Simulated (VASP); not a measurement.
Hf:

```
CELL_PARAMETERS angstrom
0.00000 2.22000 2.22000
2.22000 0.00000 2.22000
2.22000 2.22000 0.00000
ATOMIC_POSITIONS crystal
Hf 0.00000 0.00000 0.00000
```

This isn't the form of Hf at room conditions, which is hcp.

Base run:

- Program: VASP 6.6.1
- Functional: LDA
- Potentials or basis: VASP PAW LDA potentials, release 64 (Hf_pv)
- Cutoff: 500 eV
- k mesh: 9 × 9 × 9
- Occupations: methfessel-paxton, width 0.1 eV
- Spin: no spin polarisation

Its results: pressure -5.1 GPa.

Question: The run is repeated on the same cell with these changes: spin from no spin polarisation to non-collinear spin, zero start, spin-orbit coupling; further incar settings from ALGO = Normal; EDIFF = 1e-06; NBANDS = 11 to ALGO = Normal; EDIFF = 1e-06; NBANDS = 21. What comes out?

Answer: Pressure -5.5 GPa; net moment 0.00 μB per cell.

Caveats: the cell stands under tension.

Wall time of the runs: LDA single point, 11 s; LDA single point with spin-orbit coupling, 41 s. They ran on one MPI rank of AMD EPYC 7R43 (Zen 3). This isn't a like-for-like benchmark. The hosts were shared with other jobs, which can slow a run.
